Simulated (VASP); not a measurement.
Co, 2 atoms in the cell. Symmetry: P6_3/mmc, No. 194, hexagonal system. The conventional cell has a = 2.507 Å, b = 2.507 Å, c = 4.069 Å, α = 90.00°, β = 90.00°, γ = 120.00°. Co (site symmetry -6m2) has 12 Co at 2.50 to 2.51 Å within 3.3 Å. 

```yaml
Program: VASP 6.6.1
Task: single point
Functional: PBE
Potentials_or_basis: VASP PAW PBE potentials, release 64 (Co)
Cutoff: 600 eV
k_mesh: 4 × 4 × 2
Occupations: gaussian, width 0.1 eV
Spin: non-collinear spin, typed start
Starting_moments: "[[0.0, 0.0, 1.8], [0.0, 0.0, 1.8]] μB"
Dipole_correction: no
Further_INCAR_settings: ALGO = Normal; EDIFF = 1e-06; NBANDS = 30
```

Potentials or basis: VASP PAW PBE potentials, release 64 (Co).

The run is started by

```sh
$ cat potpaw_PBE.64/Co/POTCAR > POTCAR
$ mpirun -np 1 vasp_ncl > vasp.out
```

Hardware: 1 thread of Intel Xeon 8481C, with other jobs on the host.

Task: Estimate the wall time of this run.

Result: Run time: 73 s on 1 thread of Intel Xeon 8481C (shared host), peak memory 0.21 GiB. Counts: scf iterations 51, k points 8.
